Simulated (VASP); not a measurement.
# Sn3Ge13 (Cm) in VASP: further runs, part 2 of 2

VASP 6.6.1. Earlier steps stand in the parts before.

**3. Band structure, PBEsol, spin-orbit coupling, no magnetisation**

INCAR

```
SYSTEM = Sn3Ge13
ALGO = Fast
EDIFF = 1E-6
ENCUT = 520
GGA = PS
GGA_COMPAT = .FALSE.
ISIF = 2
ISMEAR = 0
KPAR = 8
LASPH = .TRUE.
LCHARG = .FALSE.
LORBIT = 11
LREAL = .FALSE.
LSORBIT = .TRUE.
LWAVE = .FALSE.
MAGMOM = 0 0 0 0 0 0 0 0 0 0 0 0 0 0 0 0 0 0 0 0 0 0 0 0 0 0 0 0 0 0 0 0 0 0 0 0 0 0 0 0 0 0 0 0 0 0 0 0
NBANDS = 252
NELM = 80
PREC = Accurate
SIGMA = 0.03
```

KPOINTS

```
k-points
0
G
  4 4 4
  0 0 0
```

POSCAR

```
Sn3Ge13                                 
1.0
    0.0026384065      5.8444952625     -5.8543062417
    5.8471336689      5.8471336689      0.0000000000
    5.8510483701     -0.0039147013     -5.8608474945
  Sn              Ge            
     3    13
Direct
     0.4999329636202001    0.9995085392922000    0.5010499577953930
     0.4868112964724239    0.5040190662021776    0.5051505711232280
     0.8888190462954282    0.3706841132567668    0.3698127271910312
     0.0039561372466129    0.9866842060168372    0.5046242621766798
     0.0039561372466129    0.5047353945598773    0.5046242621766798
     0.4990000650457856    0.9999456079239372    0.0000983095911319
     0.4990000650457856    0.5009560174391453    0.0000983095911319
     0.0011271406207315    0.9993304542335069    0.0002119509122548
     0.0043064481468605    0.5043767141865942    0.9869401234799510
     0.3660952478481891    0.3840439636902265    0.3651137936090146
     0.3660952478481891    0.8847469948525697    0.3651137936090146
     0.8886456916248856    0.8706503060408115    0.3700536962934986
     0.3701248415137688    0.3706734630812373    0.8885282323237567
     0.3701778702876882    0.8707528216967308    0.8883164863188502
     0.8759759005684260    0.3748888006349727    0.8751317619041920
     0.8759759005684260    0.8740035368924093    0.8751317619041920
```

KPOINTS_OPT

```
explicit points
6
Reciprocal
 0.0000000000  0.0000000000  0.0000000000 1
 0.3750000000  0.3750000000  0.7500000000 1
 0.5000000000  0.5000000000  0.5000000000 1
 0.6250000000  0.2500000000  0.6250000000 1
 0.5000000000  0.2500000000  0.7500000000 1
 0.5000000000  0.0000000000  0.5000000000 1
```

Potentials or basis: VASP PAW PBE potentials, release 64 (Sn_d, Ge_d).

Launch:

```
$ cat potpaw_PBE.64/Sn_d/POTCAR potpaw_PBE.64/Ge_d/POTCAR > POTCAR
$ mpirun -np 8 vasp_ncl > vasp.out
```

OUTCAR:

```text
SYSTEM = Sn3Ge13
   EDIFF = 1E-6
   ENCUT = 520
   GGA = PS
   ISIF = 2
   ISMEAR = 0
   LASPH = .TRUE.
   LORBIT = 11
   LREAL = .FALSE.
   LSORBIT = .TRUE.
   NELM = 80
   PREC = Accurate

 ion  position               nearest neighbor table
   1  0.500  1.000  0.501-  11 2.60  10 2.60  14 2.62  12 2.62
   2  0.487  0.504  0.505-  10 2.57  11 2.57  13 2.59   3 2.71
   3  0.889  0.371  0.370-   9 2.59   5 2.60   4 2.60   2 2.71
   4  0.004  0.987  0.505-  11 2.45  12 2.47  16 2.51   3 2.60
   5  0.004  0.505  0.505-  10 2.45  12 2.47  15 2.51   3 2.60
   6  0.499  1.000  0.000-  11 2.47  14 2.50  13 2.51  16 2.55
[... 8 lines left out ...]
  15  0.876  0.375  0.875-   9 2.50   5 2.51   8 2.54   7 2.55
  16  0.876  0.874  0.875-   9 2.50   4 2.51   8 2.54   6 2.55

  LATTYP: Found a base centered monoclinic cell.
 ALAT       =    14.3299054197
 B/A-ratio  =     0.5770516618
 C/A-ratio  =     0.5771777994
 COS(beta)  =    -0.5758845099

  Lattice vectors:

 A1 = (  -5.8444952624,  -0.0026384064,  -5.8543062417)
 A2 = (   0.0026384065,   5.8444952625,  -5.8543062417)
 A3 = (   5.8484099636,  -5.8484099638,  -0.0065412528)

Analysis of symmetry for initial positions (statically):
=====================================================================
 Subroutine PRICEL returns:
 Original cell was already a primitive cell.

 Routine SETGRP: Setting up the symmetry group for a
 base centered monoclinic supercell.

 Subroutine GETGRP returns: Found  2 space group operations
 (whereof  2 operations were pure point group operations)
 out of a pool of  4 trial point group operations.
[... 162 lines left out ...]
   NFREE  =      0    steps in history (QN), initial steepest desc. (CG)
   ISIF   =      2    stress and relaxation
   ISYM   =      2    0-nonsym 1-usesym 2-fastsym
   POTIM  = 0.5000    time-step for ionic-motion
   TEBEG  =    0.0;   TEEND  =   0.0 temperature during run
   PSTRESS=    0.0 pullay stress
   NELECT =     224.0000    total number of electrons
   NUPDOWN=      -1.0000    fix difference up-down
   EMIN   =  10.00;   EMAX   =-10.00  energy-range for DOS
   EFERMI =   0.00;   METHOD = LEGACY
   ISMEAR =     0;   SIGMA  =   0.03  broadening in eV -4-tet -1-fermi 0-gaus
   EFERMI_NEDOS =   21; number of points for ismear=-14 and -15
   IALGO  =     68    algorithm
   IMIX   =      4    mixing-type and parameters
     AMIX     =   0.40;   BMIX     =  1.00
     AMIX_MAG =   1.60;   BMIX_MAG =  1.00
  volume/ion in A,a.u.               =      25.04       168.97
  Fermi-wavevector in a.u.,A,eV,Ry     =   1.348698  2.548669 24.748804  1.818986
  Thomas-Fermi vector in A             =   2.476345
   LORBIT       =     11    0 simple, 1 ext, 2 COOP (PROOUT), +10 PAW based schemes
   GGA     = PS    functional components
   LHFCALC =     F    Hartree Fock is set to
   AEXX    =    0.0000 exact exchange contribution
   IVDW    =     0    specifies the selected vdW correction
   LEPSILON=     F    determine dielectric tensor
   LRPA    =     F    only Hartree local field effects (RPA)
 RMM-DIIS sequential band-by-band and
 Gauss-broadening in eV      SIGMA  =   0.03
  energy-cutoff  :      520.00
  volume of cell :      400.62
 maximum number of plane-waves:     21708
 NGX is ok and might be reduce to    64
   NGX = 31   NGY = 31   NGZ = 31

 number of electron     223.9999961 magnetization      -0.0000004     -0.0000004      0.0000000

 number of electron     223.9999961 magnetization       0.0000007      0.0000007      0.0000000

 Free energy of the ion-electron system (eV)
  ---------------------------------------------------
  ext. energy  EPLUGINS =         0.00000000
  ---------------------------------------------------
  free energy    TOTEN  =       -76.32780643 eV

  energy without entropy =      -76.32613203  energy(sigma->0) =      -76.32696923

 E-fermi :   4.8560     XC(G=0):  -9.8281

 val. band max:        4.8441635864   @ k =  -0.0000   0.2500   0.0000
 cond. band min:       4.8768573803   @ k =   0.0000   0.0000   0.5000
 fundamental gap:      0.0326937938
 Fermi energy:         4.8559998029

 k-point     1 :       0.0000    0.0000    0.0000
  band No.  band energies     occupation
      1     -20.2162      1.00000
      2     -20.2162      1.00000
      3     -20.2083      1.00000
      4     -20.2083      1.00000
      5     -20.2039      1.00000
      6     -20.2039      1.00000
[... 5540 lines left out ...]
     50     -19.9188      1.00000
     51     -19.9173      1.00000
```

stdout:

```text
POSCAR found type information on POSCAR SnGe
 POSCAR found :  2 types and      16 ions
 scaLAPACK will be used
 -----------------------------------------------------------------------------
|                                                                             |
[... 37 lines left out ...]
 num prob  num prob  num prob  num prob  num prob  num prob  num prob RMM:  26    -0.763278048021E+02   -0.14069E-05   -0.14431E-05 15737   0.340E-03    0.202E-03
 num prob  num prob  num prob  num prob  num prob  num prob  num prob  num prob RMM:  27    -0.763278058204E+02   -0.10182E-05   -0.10194E-05 13281   0.296E-03    0.228E-03
 num prob  num prob  num prob  num prob  num prob  num prob  num prob RMM:  28    -0.763278064348E+02   -0.61448E-06   -0.63119E-06 12116   0.261E-03
 Start KPOINTS_OPT (optional k-point list driver)
k-point batch [1-6\6]
```

It took 61 min on 8 MPI ranks of Intel Xeon 6975P-C (Granite Rapids), shared host; peak memory 8.1 GiB.

Results:

```
Free energy                                           : -76.3278 eV
Pressure                                              : -0.1 GPa
Largest force                                         : 0.035 eV/Å
Valence electrons inside the program's atomic spheres : Sn 12.42, 12.47, 12.46; Ge 12.38, 12.34, 12.32, 12.37, 12.41, 12.36 (each value once)
```

Forces in eV/Å, atoms in the order of the input:
```
Sn  -0.002  0.002  0.006
Sn  -0.003  0.003  0.005
Sn   0.006 -0.006 -0.001
Ge  -0.007  0.006 -0.001
Ge  -0.006  0.007 -0.001
Ge  -0.022  0.018  0.021
Ge  -0.018  0.022  0.021
Ge  -0.021  0.021  0.012
Ge  -0.020  0.020  0.009
Ge   0.005 -0.008 -0.001
Ge   0.008 -0.005 -0.001
Ge   0.007 -0.007  0.000
Ge   0.021 -0.021 -0.013
Ge   0.014 -0.014 -0.013
Ge   0.020 -0.019 -0.022
Ge   0.019 -0.020 -0.022
```

Caveat: the PAW data sets were made with another functional, which shifts forces and pressure a little.

**4. Band structure, r2SCAN**

INCAR

```
SYSTEM = Sn3Ge13
ALGO = Normal
EDIFF = 1E-6
ENCUT = 520
ISIF = 2
ISMEAR = 0
KPAR = 8
LASPH = .TRUE.
LCHARG = .FALSE.
LMIXTAU = .TRUE.
LREAL = .FALSE.
LWAVE = .FALSE.
METAGGA = R2SCAN
NBANDS = 126
NELM = 80
PREC = Accurate
SIGMA = 0.03
```

KPOINTS

```
k-points
0
G
  6 6 6
  0 0 0
```

POSCAR is that of step 3.

KPOINTS_OPT is that of step 3.

Launch:

```
$ cat potpaw_PBE.64/Sn_d/POTCAR potpaw_PBE.64/Ge_d/POTCAR > POTCAR
$ mpirun -np 8 vasp_std > vasp.out
```

Run time: 35 min. Hardware: 8 MPI ranks of Intel Xeon 6975P-C (Granite Rapids), shared host; peak memory 3.8 GiB.

Results (log left out):

```yaml
Free_energy: -253.6948 eV
Pressure: 0.2 GPa
Largest_force: 0.079 eV/Å
Band_gap_on_the_k_mesh: 0.03 eV
Band_gap_along_the_path: 0.04 eV
```

Forces in eV/Å, atoms in the order of the input:
```
Sn  -0.021  0.021  0.055
Sn  -0.036  0.036  0.034
Sn   0.043 -0.043  0.002
Ge  -0.035  0.066  0.026
Ge  -0.066  0.035  0.026
Ge   0.038 -0.027 -0.013
Ge   0.027 -0.038 -0.013
Ge   0.004 -0.004 -0.037
Ge   0.013 -0.013 -0.053
Ge   0.050 -0.011 -0.042
Ge   0.011 -0.050 -0.042
Ge   0.037 -0.037 -0.035
Ge  -0.020  0.020  0.045
Ge  -0.018  0.018  0.015
Ge   0.002  0.030  0.015
Ge  -0.030 -0.002  0.015
```

Levels at points of the mesh, in eV from the valence-band top:
```
           k point  band 109  band 110  band 111  band 112  band 113  band 114  band 115  band 116
(0.00, 0.00, 0.00)     -1.07     -0.60     -0.10      0.00      0.04      0.11      0.12      0.42
(0.50, 0.00, 0.00)     -1.04     -1.02     -0.76     -0.63      0.40      0.75      1.35      1.41
(0.00, 0.50, 0.00)     -0.98     -0.96     -0.75     -0.63      0.41      0.63      1.40      1.41
(0.50, 0.50, 0.00)     -1.62     -1.54     -1.35     -1.20      1.05      1.12      1.77      1.92
(0.00, 0.00, 0.50)     -1.19     -1.19     -0.55     -0.54      0.13      1.09      1.24      1.24
(0.50, 0.00, 0.50)     -1.78     -1.57     -1.18     -1.14      1.03      1.14      1.59      1.85
```

Caveat: the PAW data sets were made with another functional, which shifts forces and pressure a little; spin-orbit coupling is left out, which moves the levels of the heavy elements.

**5. Overview**

| level | spin | k mesh | pressure (GPa) | largest force (eV/Å) |
| --- | --- | --- | --- | --- |
| PBEsol | off | 6 × 6 × 6 | 0.0 | 0.01 |
| PBEsol | SOC, no magnetisation | 4 × 4 × 4 | -0.1 | 0.03 |
| r2SCAN | off | 6 × 6 × 6 | 0.2 | 0.08 |

Alike in all rows: task band structure; potentials or basis VASP PAW PBE potentials, release 64 (Sn_d, Ge_d); cell as given; cutoff (eV) 520; smearing gaussian 0.03 eV.

Caveats: the PAW data sets were made with another functional, which shifts forces and pressure a little; spin-orbit coupling is left out, which moves the levels of the heavy elements (at least some runs).

Total energies depend on the potentials used, so only differences within one code and one set of settings carry meaning.
